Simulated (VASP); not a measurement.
# MgS (F-43m) in VASP: single point with HSE06

Aim: the single point of MgS with HSE06.

All numbers are computed with VASP 6.6.1; they aren't measurements. Logs are shortened: lines on timing, memory, paths and dates and some standing lists are left out, and cuts for length are marked.

### Step 1. The cell of the first run

It takes space group F-43m (No. 216, cubic). Conventional cell: a = 5.652 Å, b = 5.652 Å, c = 5.652 Å, α = 90.00°, β = 90.00°, γ = 90.00°. Mg (site symmetry -43m) has 4 S at 2.45 Å within 3.2 Å. Within 3.2 Å of S (site symmetry -43m) lie 4 Mg at 2.45 Å.

### Step 2. Single point, HSE06

The input, POSCAR:

```
MgS
1.0
    0.0000000000      2.8257734648      2.8257734648
    2.8257734648      0.0000000000      2.8257734648
    2.8257734648      2.8257734648      0.0000000000
Mg S
1 1
Direct
    0.0000000000      0.0000000000      0.0000000000
    0.2500000000      0.2500000000      0.2500000000
```

The input, INCAR.step1:

```
PREC = Accurate
ENCUT = 520
EDIFF = 1E-5
ISMEAR = 0
SIGMA = 0.01
LREAL = False
LASPH = True
NELM = 120
ALGO = Normal
ISIF = 2
LWAVE = True
LCHARG = False
GGA = PE
NBANDS = 11
GGA_COMPAT = False
```

The input, INCAR.step2:

```
PREC = Accurate
ENCUT = 520
EDIFF = 1E-6
ISMEAR = 0
SIGMA = 0.01
LREAL = False
LASPH = True
NELM = 120
ALGO = Normal
ISIF = 2
LWAVE = False
LCHARG = False
GGA = PE
LHFCALC = True
HFSCREEN = 0.2079
PRECFOCK = Normal
ISTART = 1
NBANDS = 11
GGA_COMPAT = False
```

The input, KPOINTS:

```
Automatic mesh
0
Gamma
  6 6 6
```

Potentials or basis: VASP PAW PBE potentials, release 64 (Mg, S).

Run with:

```console
$ cat potpaw_PBE.64/Mg/POTCAR potpaw_PBE.64/S/POTCAR > POTCAR
$ cp INCAR.step1 INCAR
$ mpirun -np 1 vasp_std > vasp.out
$ cp INCAR.step2 INCAR
$ mpirun -np 1 vasp_std > vasp.out
```

OUTCAR:

```text
PREC = Accurate
   ENCUT = 520
   EDIFF = 1E-6
   ISMEAR = 0
   LREAL = False
   LASPH = True
   NELM = 120
   ISIF = 2
   GGA = PE
   LHFCALC = True
   HFSCREEN = 0.2079
   PRECFOCK = Normal
   ISTART = 1

 ion  position               nearest neighbor table
   1  0.000  0.000  0.000-   2 2.45   2 2.45   2 2.45   2 2.45
   2  0.250  0.250  0.250-   1 2.45   1 2.45   1 2.45   1 2.45

  LATTYP: Found a face centered cubic cell.
 ALAT       =     5.6515469296

  Lattice vectors:

 A1 = (   0.0000000000,   2.8257734648,   2.8257734648)
 A2 = (   2.8257734648,   0.0000000000,   2.8257734648)
 A3 = (   2.8257734648,   2.8257734648,   0.0000000000)

Analysis of symmetry for initial positions (statically):
=====================================================================
 Subroutine PRICEL returns:
 Original cell was already a primitive cell.

 Routine SETGRP: Setting up the symmetry group for a
 face centered cubic supercell.

 Subroutine GETGRP returns: Found 24 space group operations
 (whereof 24 operations were pure point group operations)
 out of a pool of 48 trial point group operations.

The static configuration has the point symmetry T_d .

Analysis of symmetry for dynamics (positions and initial velocities):
=====================================================================
 Subroutine PRICEL returns:
 Original cell was already a primitive cell.

 Routine SETGRP: Setting up the symmetry group for a
 face centered cubic supercell.

 Subroutine GETGRP returns: Found 24 space group operations
 (whereof 24 operations were pure point group operations)
 out of a pool of 48 trial point group operations.

The dynamic configuration has the point symmetry T_d .

 Subroutine INISYM returns: Found 24 space group operations
 (whereof 24 operations are pure point group operations),
 and found     1 'primitive' translations

----------------------------------------------------------------------------------------

                                     Primitive cell

  volume of cell :      45.1276

  direct lattice vectors                    reciprocal lattice vectors
     0.000000000  2.825773465  2.825773465    -0.176942705  0.176942705  0.176942705
     2.825773465  0.000000000  2.825773465     0.176942705 -0.176942705  0.176942705
     2.825773465  2.825773465  0.000000000     0.176942705  0.176942705 -0.176942705

  length of vectors
[... 89 lines left out ...]
   EFERMI_NEDOS =   21; number of points for ismear=-14 and -15
   IALGO  =     38    algorithm
   IMIX   =      1    mixing-type and parameters
     AMIX     =   0.40;   BMIX     =  1.00
     AMIX_MAG =   1.60;   BMIX_MAG =  1.00
  volume/ion in A,a.u.               =      22.56       152.27
  Fermi-wavevector in a.u.,A,eV,Ry     =   0.919653  1.737893 11.507294  0.845762
  Thomas-Fermi vector in A             =   2.044871
   LORBIT       =      0    0 simple, 1 ext, 2 COOP (PROOUT), +10 PAW based schemes
   GGA     = PE    functional components
   LHFCALC =     T    Hartree Fock is set to
   PRECFOCK=normal    Normal, Fast or Accurate (Low or Medium for compatibility)
   ENCUT4O =  -1.0   cutoff for four orbital integrals eV
   NKREDX  =     1    reduce k-point grid by
   NKREDY  =     1    reduce k-point grid by
   NKREDZ  =     1    reduce k-point grid by
   AEXX    =    0.2500 exact exchange contribution
   HFSCREEN=    0.2079 screening length (either q_TF or 0.3 A-1)
   HFSCREENC=   0.2079 screening length for correlation (either q_TF or 0.3 A-1)
   ENCUTFOCK=  -1.0 apply spherical cutoff to Coloumb kernel
   IVDW    =     0    specifies the selected vdW correction
   LEPSILON=     F    determine dielectric tensor
   LRPA    =     F    only Hartree local field effects (RPA)
 non-spin polarized calculation
 Gauss-broadening in eV      SIGMA  =   0.01
  energy-cutoff  :      520.00
  volume of cell :       45.13
 maximum number of plane-waves:      1243
 NGX is ok and might be reduce to    30

 number of electron       8.0000001 magnetization

 Free energy of the ion-electron system (eV)
  ---------------------------------------------------
  ext. energy  EPLUGINS =         0.00000000
  ---------------------------------------------------
  free energy    TOTEN  =        -9.84564655 eV

  energy without entropy =       -9.84564655  energy(sigma->0) =       -9.84564655

 E-fermi :   0.4322     XC(G=0):  -7.0363

 val. band max:        0.3638222323   @ k =   0.0000   0.0000   0.0000
 cond. band min:       4.9039598625   @ k =   0.0000   0.0000   0.0000
 fundamental gap:      4.5401376302
 Fermi energy:         0.4322440336

 k-point     1 :       0.0000    0.0000    0.0000
  band No.  band energies     occupation
      1     -12.0788      2.00000
      2       0.3638      2.00000
      3       0.3638      2.00000
      4       0.3638      2.00000
      5       4.9040      0.00000
      6       9.5634      0.00000
      7       9.5634      0.00000
      8       9.5634      0.00000
      9      12.5751      0.00000
     10      12.5751      0.00000
     11      15.4563      0.00000
[... 197 lines left out ...]
 k-point    16 :      -0.3333    0.5000    0.1667
  band No.  band energies     occupation
      1     -11.0660      2.00000
      2      -2.3651      2.00000
      3      -1.3333      2.00000
      4      -0.9963      2.00000
      5       6.3663      0.00000
      6       8.3995      0.00000
      7      11.0841      0.00000
      8      11.1429      0.00000
      9      14.4334      0.00000
     10      15.7487      0.00000
     11      15.8586      0.00000

------------------------ aborting loop because EDIFF is reached ----------------------------------------

  FORCE on cell =-STRESS in cart. coord.  units (eV):
  Direction    XX          YY          ZZ          XY          YZ          ZX
  --------------------------------------------------------------------------------------
  -------------------------------------------------------------------------------------
  Total        0.0541266      0.0541266      0.0541266      0.0000000      0.0000000     -0.0000000
  in kB        1.9216735      1.9216735      1.9216735      0.0000000      0.0000000     -0.0000000
  external PRESSURE =       1.9216735 kB  Pullay stress =       0.0000000 kB

 VOLUME and BASIS-vectors are now :
 -----------------------------------------------------------------------------
  energy-cutoff  :      520.00
  volume of cell :       45.13
      direct lattice vectors                 reciprocal lattice vectors
     0.000000000  2.825773465  2.825773465    -0.176942705  0.176942705  0.176942705
     2.825773465  0.000000000  2.825773465     0.176942705 -0.176942705  0.176942705
     2.825773465  2.825773465  0.000000000     0.176942705  0.176942705 -0.176942705

 POSITION                                       TOTAL-FORCE (eV/Angst)
 -----------------------------------------------------------------------------------
      0.00000      0.00000      0.00000        -0.000000     -0.000000     -0.000000
      1.41289      1.41289      1.41289         0.000000      0.000000      0.000000
 -----------------------------------------------------------------------------------
    total drift:                                0.000001      0.000000      0.000001

  FREE ENERGIE OF THE ION-ELECTRON SYSTEM (eV)
  ---------------------------------------------------
  free  energy   TOTEN  =        -9.8456465535 eV

  energy  without entropy=       -9.8456465535  energy(sigma->0) =       -9.84564655
```

OSZICAR.step1:

```text
N       E                     dE             d eps       ncg     rms          rms(c)
DAV:   1     0.248154785927E+02    0.24815E+02   -0.32964E+03   368   0.567E+02
DAV:   2    -0.719485030925E+01   -0.32010E+02   -0.30774E+02   446   0.984E+01
DAV:   3    -0.897116580563E+01   -0.17763E+01   -0.17729E+01   437   0.257E+01
DAV:   4    -0.898504552145E+01   -0.13880E-01   -0.13878E-01   447   0.273E+00
DAV:   5    -0.898519300070E+01   -0.14748E-03   -0.14748E-03   429   0.261E-01    0.405E+00
DAV:   6    -0.849624940631E+01    0.48894E+00   -0.12200E+00   379   0.411E+00    0.311E+00
DAV:   7    -0.846146070524E+01    0.34789E-01   -0.27138E-01   421   0.212E+00    0.244E+00
DAV:   8    -0.846907674996E+01   -0.76160E-02   -0.23199E-02   385   0.919E-01    0.136E+00
DAV:   9    -0.846821565139E+01    0.86110E-03   -0.23719E-03   412   0.241E-01    0.437E-01
DAV:  10    -0.846842350867E+01   -0.20786E-03   -0.66002E-04   394   0.121E-01    0.910E-02
DAV:  11    -0.846842773664E+01   -0.42280E-05   -0.54788E-05   412   0.300E-02
   1 F= -.84684277E+01 E0= -.84684277E+01  d E =-.163241E-22
```

Wall time 18 min (1 thread of Oxide Virtual Turin-like, shared host); peak memory 0.26 GiB.

Results:

```
Free energy            : -9.8456 eV
Pressure               : 0.2 GPa
Band gap on the k mesh : 4.54 eV
```

Levels at points of the mesh, in eV from the valence-band top:
```tsv
k point	band 2	band 3	band 4	band 5	band 6	band 7
(0.00, 0.00, 0.00)	0.00	0.00	0.00	4.54	9.20	9.20
(0.50, 0.00, 0.00)	-3.41	-0.36	-0.36	6.25	8.84	8.84
(0.50, 0.50, 0.00)	-3.07	-1.14	-1.14	4.85	6.76	12.69
```

Caveat: the PAW data sets were made with another functional, which shifts forces and pressure a little. A k mesh can miss the band edges.
